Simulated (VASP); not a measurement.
Here is a VASP 6.6.1 calculation.

INCAR

```
SYSTEM = B2Te
PREC = Accurate
ENCUT = 500
EDIFF = 1E-6
ISMEAR = 0
SIGMA = 0.1
LREAL = .False.
LASPH = .True.
NELM = 120
ALGO = Normal
ISIF = 2
LWAVE = .False.
LCHARG = .False.
GGA = PE
NBANDS = 13
GGA_COMPAT = .False.
```

The input KPOINTS:

```
Automatic mesh
0
Gamma
  6 6 4
  0 0 0
```

The input POSCAR:

```
B2Te
1.0
    3.1202514902     -0.0000000026      0.0000000000
   -1.5601257428      2.7022170580      0.0000000000
    0.0000000000      0.0000000000      4.8204552316
B Te
2 1
Direct
    0.3333333333      0.6666666667      0.0000000000
    0.6666666667      0.3333333333      0.0000000000
    0.0000000000      0.0000000000      0.5000000000
```

Potentials or basis: VASP PAW PBE potentials, release 64 (B, Te).

Command:

```bash
$ cat potpaw_PBE.64/B/POTCAR potpaw_PBE.64/Te/POTCAR > POTCAR
$ mpirun -np 1 vasp_std > vasp.out
```

(1) What does it give for the pressure?

(2) What does it give for the band gap on the k mesh?

Answers

(1) -0.2 GPa.

(2) zero (bands 6 and 7 overlap by 4.65 eV).

Caveat: the k points lie up to 0.39 Å⁻¹ apart, too coarse for converged energies and pressures of a metal; spin-orbit coupling is left out, which moves the levels of the heavy elements.

Cost: the PBE single point behind this (3 atoms in its input) took 20 s (wall time) on one MPI rank of Intel Xeon 8481C. The host was shared with other jobs, which can slow a run.
